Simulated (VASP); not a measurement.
# Si4IO7 (a cell with a defect) in VASP: notebook, part 2 of 2

VASP 6.6.1. Earlier steps stand in the parts before.

### Step 4. Single point, PBEsol

INCAR

```
  PREC = Accurate
  ENCUT = 520
  EDIFF = 1E-6
  ISMEAR = 1
  SIGMA = 0.05
  LREAL = False
  LASPH = True
  NELM = 120
  ALGO = Normal
  ISIF = 2
  LWAVE = False
  LCHARG = False
  GGA = PS
  NBANDS = 44
  NELECT = 64.0
  GGA_COMPAT = False
```

KPOINTS

```
Automatic mesh
0
Gamma
  2 2 2
  0.5 0.5 0.5
```

POSCAR

```
Si4IO7
1.0
    4.1943470000      0.0000000000      0.0000000000
    0.0000000000      4.1943470000      0.0000000000
    0.0000000000      0.0000000000      5.3570950000
Si O I
4 7 1
Direct
    0.0325390000      0.0209850000      0.0226120000
    0.0049170000      0.9794260000      0.5013140000
    0.4931250000      0.5670710000      0.2613030000
    0.5460430000      0.4672210000      0.7222480000
    0.3232750000      0.3353670000      0.0112820000
    0.7330670000      0.7193350000      0.9912760000
    0.6580870000      0.6875790000      0.5178700000
    0.1570190000      0.8473840000      0.2637600000
    0.1645850000      0.7904320000      0.7435760000
    0.7911070000      0.1404980000      0.2303680000
    0.7936420000      0.1740060000      0.7641410000
    0.3184210000      0.2828260000      0.4929170000
```

Potentials or basis: VASP PAW PBE potentials, release 64 (Si, O, I).

Started as:

```console
$ cat potpaw_PBE.64/Si/POTCAR potpaw_PBE.64/O/POTCAR potpaw_PBE.64/I/POTCAR > POTCAR
$ mpirun -np 1 vasp_std > vasp.out
```

OUTCAR:

```text
PREC = Accurate
   ENCUT = 520
   EDIFF = 1E-6
   ISMEAR = 1
   LREAL = False
   LASPH = True
   NELM = 120
   ISIF = 2
   GGA = PS
   NELECT = 64.0

 ion  position               nearest neighbor table
   1  0.033  0.021  0.023-   8 1.57  10 1.59   6 1.79   5 1.80  11 1.83   9 1.86   2 2.57   2 2.80
                            12 3.00   3 3.00  12 3.27
   2  0.005  0.979  0.501-   8 1.53   9 1.66  12 1.83  10 1.84  11 1.85   7 1.90   1 2.57   1 2.80
                             3 2.97   3 3.04   4 3.05   4 3.12  12 3.15  12 3.20
   3  0.493  0.567  0.261-   7 1.62   5 1.80   8 1.84  12 1.87   6 1.87  10 2.19   4 2.51   4 2.93
                             2 2.97   1 3.00   2 3.04  12 3.33
   4  0.546  0.467  0.722-   7 1.51  11 1.63  12 1.74   5 1.89   6 1.95   9 2.10   3 2.51   3 2.93
                             2 3.05   2 3.12
   5  0.323  0.335  0.011-   1 1.80   3 1.80   4 1.89  12 2.59
   6  0.733  0.719  0.991-   1 1.79   3 1.87   4 1.95
   7  0.658  0.688  0.518-   4 1.51   3 1.62   2 1.90  12 2.22
   8  0.157  0.847  0.264-   2 1.53   1 1.57   3 1.84  12 2.30  12 2.75
   9  0.165  0.790  0.744-   2 1.66   1 1.86   4 2.10  12 2.55  12 2.60
  10  0.791  0.140  0.230-   1 1.59   2 1.84   3 2.19  12 2.50  12 2.69
  11  0.794  0.174  0.764-   4 1.63   1 1.83   2 1.85  12 2.51  12 2.68
  12  0.318  0.283  0.493-   4 1.74   2 1.83   3 1.87   7 2.22   8 2.30  10 2.50  11 2.51   9 2.55
                             5 2.59   9 2.60  11 2.68  10 2.69   8 2.75   1 3.00   2 3.15   2 3.20

  LATTYP: Found a simple tetragonal cell.
 ALAT       =     4.1943470000
 C/A-ratio  =     1.2772178840

  Lattice vectors:

 A1 = (   4.1943470000,   0.0000000000,   0.0000000000)
 A2 = (   0.0000000000,   4.1943470000,   0.0000000000)
 A3 = (   0.0000000000,   0.0000000000,   5.3570950000)

Analysis of symmetry for initial positions (statically):
=====================================================================
 Subroutine PRICEL returns:
 Original cell was already a primitive cell.

[... 149 lines left out ...]
   LEPSILON=     F    determine dielectric tensor
   LRPA    =     F    only Hartree local field effects (RPA)
 non-spin polarized calculation
 Methfessel and Paxton  Order N= 1 SIGMA  =   0.05
  energy-cutoff  :      520.00
  volume of cell :       94.24
 maximum number of plane-waves:      2535
   NGX = 15   NGY = 15   NGZ = 19

 number of electron      64.0000001 magnetization

 Free energy of the ion-electron system (eV)
  ---------------------------------------------------
  ext. energy  EPLUGINS =         0.00000000
  ---------------------------------------------------
  free energy    TOTEN  =       -70.32079429 eV

  energy without entropy =      -70.32216035  energy(sigma->0) =      -70.32124964

 E-fermi :  11.2164     XC(G=0): -12.8573

 val. band max:       11.1779369812   @ k =  -0.2500  -0.2500   0.2500
 cond. band min:      16.3206791353   @ k =   0.2500   0.2500   0.2500
 fundamental gap:      5.1427421541
 Fermi energy:        11.2164171825

 k-point     1 :       0.2500    0.2500    0.2500
  band No.  band energies     occupation
      1     -12.8229      2.00000
      2     -11.8854      2.00000
      3      -9.6206      2.00000
      4      -8.0064      2.00000
      5      -7.8458      2.00000
      6      -7.4568      2.00000
[... 177 lines left out ...]
     43      21.6063      0.00000
     44      21.8871      0.00000

------------------------ aborting loop because EDIFF is reached ----------------------------------------

  FORCE on cell =-STRESS in cart. coord.  units (eV):
  Direction    XX          YY          ZZ          XY          YZ          ZX
  --------------------------------------------------------------------------------------
  -------------------------------------------------------------------------------------
  Total       64.3538545     72.3344753     66.9243190     43.9267596      1.7103102     12.7628305
  in kB     1094.0245928   1229.6962700   1137.7228508    746.7611023     29.0755141    216.9699167
  external PRESSURE =    1153.8145712 kB  Pullay stress =       0.0000000 kB

 VOLUME and BASIS-vectors are now :
 -----------------------------------------------------------------------------
  energy-cutoff  :      520.00
  volume of cell :       94.24
      direct lattice vectors                 reciprocal lattice vectors
     4.194347000  0.000000000  0.000000000     0.238416135  0.000000000  0.000000000
     0.000000000  4.194347000  0.000000000     0.000000000  0.238416135  0.000000000
     0.000000000  0.000000000  5.357095000     0.000000000  0.000000000  0.186668334

 POSITION                                       TOTAL-FORCE (eV/Angst)
 -----------------------------------------------------------------------------------
      0.13648      0.08802      0.12113        -1.960953      0.416823     -8.771665
      0.02062      4.10805      2.68559       -21.744313    -13.236519      5.954184
      2.06834      2.37849      1.39982         8.388602     11.036274    -21.507336
      2.29029      1.95969      3.86915        15.973894     14.632054     35.819387
      1.35593      1.40665      0.06044        -1.190127     -0.636416     -0.849081
      3.07474      3.01714      5.31036        -3.584062     -3.619376      1.334544
      2.76025      2.88394      2.77428         7.130005      7.661601     -4.473300
      0.65859      3.55422      1.41299         8.325523    -10.014736     -3.059034
      0.69033      3.31535      3.98341         2.071557      0.262989      1.627779
      3.31818      0.58930      1.23410        -2.888433      5.435070      4.640418
      3.32881      0.72984      4.09358         2.416388      0.097173     -0.997040
      1.33557      1.18627      2.64060       -12.938080    -12.034937     -9.718856
 -----------------------------------------------------------------------------------
    total drift:                               -0.000782     -0.000709      0.000491

  FREE ENERGIE OF THE ION-ELECTRON SYSTEM (eV)
  ---------------------------------------------------
  free  energy   TOTEN  =       -70.3207942890 eV

  energy  without entropy=      -70.3221603523  energy(sigma->0) =      -70.32124964
```

stdout:

```text
POSCAR found type information on POSCAR SiO I
 POSCAR found :  3 types and      12 ions
 scaLAPACK will be used
 -----------------------------------------------------------------------------
|                                                                             |
|                                                                             |
|     You enforced a specific xc type in the INCAR file but a different       |
|     I HOPE YOU KNOW WHAT YOU ARE DOING!                                     |
|                                                                             |
 -----------------------------------------------------------------------------

 LDA part: xc-table for (Slater+PW92), standard interpolation
 POSCAR, INCAR and KPOINTS ok, starting setup
 FFT: planning ... GRIDC
 FFT: planning ... GRID_SOFT
 FFT: planning ... GRID
 WAVECAR not read
 entering main loop
 the old and the new charge density differ
 old charge density:    65.00000 new   64.00000
    0.347E+01
```

It took 24 s on 1 thread of Intel Xeon 8481C, shared host; peak memory 0.2 GiB.

Results:

| Item | Value |
| --- | --- |
| Free energy | -70.3208 eV |
| Largest force | 41.860 eV/Å |

Forces in eV/Å, atoms in the order of the input:
```
Si   -1.961   0.417  -8.772
Si  -21.744 -13.237   5.954
Si    8.389  11.036 -21.507
Si   15.974  14.632  35.819
O    -1.190  -0.636  -0.849
O    -3.584  -3.619   1.335
O     7.130   7.662  -4.473
O     8.326 -10.015  -3.059
O     2.072   0.263   1.628
O    -2.888   5.435   4.640
O     2.416   0.097  -0.997
I   -12.938 -12.035  -9.719
```

Levels at points of the mesh, in eV from the Fermi level:
| k point | band 30 | band 31 | band 32 | band 33 | band 34 | band 35 |
| --- | --- | --- | --- | --- | --- | --- |
| (0.25, 0.25, 0.25) | -1.25 | -0.70 | -0.09 | 5.10 | 5.97 | 6.45 |

Caveat: the k points lie up to 0.75 Å⁻¹ apart; the cell carries a net charge on a neutralising background, which shifts energy and pressure; the cell is charged against a uniform background, so pressure and absolute levels hang on convention; atoms lie so close that the PAW spheres overlap strongly, which falsifies energies and pressures; the PAW data sets were made with another functional, which shifts forces and pressure a little; spin-orbit coupling is left out, which moves the levels of the heavy elements.
